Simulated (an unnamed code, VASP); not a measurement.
# Two plane-wave programs on Ti3H

The input INCAR:

```
PREC = Accurate
ENCUT = 520
EDIFF = 1E-6
ISMEAR = 0
SIGMA = 0.1
LREAL = False
LASPH = True
NELM = 100
ALGO = Normal
ISIF = 2
LWAVE = False
LCHARG = False
LDIPOL = True
IDIPOL = 3
DIPOL = 0.5 0.5 0.318
GGA = PE
NBANDS = 47
```

KPOINTS

```
Automatic mesh
0
Gamma
  6 6 1
```

File POSCAR:

```
Ti3H
1.0
    4.6037402164      0.0000000000      0.0000000000
   -2.3018701082      3.9869559799      0.0000000000
    0.0000000000      0.0000000000     22.4968206792
Ti H
6 2
Direct
    0.6666666667      0.3333333333      0.1778029019
    0.3333333333      0.6666666667      0.2195747837
    0.0000000000      0.0000000000      0.2613466656
    0.6666666667      0.3333333333      0.2980472718
    0.3333333333      0.6666666667      0.3304570052
    0.0000000000      0.0000000000      0.3776898434
    0.3717347261      1.0000000000      0.4403653663
    0.6282652739      1.0000000000      0.4403653663
```

Input for the unnamed code:

```yaml
crystal:
  lattice:
    - [4.6037402164, 0.0, 0.0]
    - [-2.3018701082, 3.9869559799, 0.0]
    - [0.0, 0.0, 22.4968206792]
  atoms:
    - { symbol: Ti, position: [0.6666666667, 0.3333333333, 0.1778029019] }
    - { symbol: Ti, position: [0.3333333333, 0.6666666667, 0.2195747837] }
    - { symbol: Ti, position: [0.0, 0.0, 0.2613466656] }
    - { symbol: Ti, position: [0.6666666667, 0.3333333333, 0.2980472718] }
    - { symbol: Ti, position: [0.3333333333, 0.6666666667, 0.3304570052] }
    - { symbol: Ti, position: [0.0, 0.0, 0.3776898434] }
    - { symbol: H, position: [0.3717347261, 1.0, 0.4403653663] }
    - { symbol: H, position: [0.6282652739, 1.0, 0.4403653663] }
basis:
  ecutwfc: 420
kpoints:
  mp_grid: { grid: [6, 6, 1] }
hamiltonian:
  xc: pbe
  pseudopotentials: { kind: paw, paw: { folder: soft_1 } }
scf:
  occupations: { method: gaussian, width: 0.1 }
output:
  forces: true
  eigenvalues: true
efield:
  axis: 3
  dipole_correction: true
  ramp_width: 0.04
```

Alike in both runs: task single point; functional PBE; k mesh 6 × 6 × 1; occupations gaussian, width 0.1 eV; no spin polarisation.

|  | VASP | unnamed code |
| --- | --- | --- |
| version | VASP 6.6.1 | unnamed code |
| potentials or method | VASP PAW PBE potentials, release 64 (Ti_sv, H) | scalar-relativistic, plane waves, PAW |
| plane-wave cutoff (eV) | 520 | 420 |
| valence electrons in the cell | 74 | 74 |

The unnamed code gave:

* gap on the k mesh at the Fermi level (eV): none
* rms of the force components (eV/Å): 0.529

Q: What did VASP give for the same quantities?

A: gap on the k mesh at the Fermi level (eV): none; rms of the force components (eV/Å): 0.530.

Atom by atom the forces differ by 0.005 eV/Å (rms over components). A gap of «none» marks a metal or a gap that the smearing closes. The functional is the same, so the differences come from potentials, cutoffs and numerics.

Time and hardware:

- unnamed code: 44 s of wall time on 1 thread of an Arm Neoverse V1, started by `dft run input.yaml --threads 1 --pin off --max-ram 3072MiB --backend cpu --events-out ev --progress --plain --runs-dir out`.

Each run was timed once on a shared host, so it is rough. A time includes anything else that the run computed. The unnamed code was a development build.
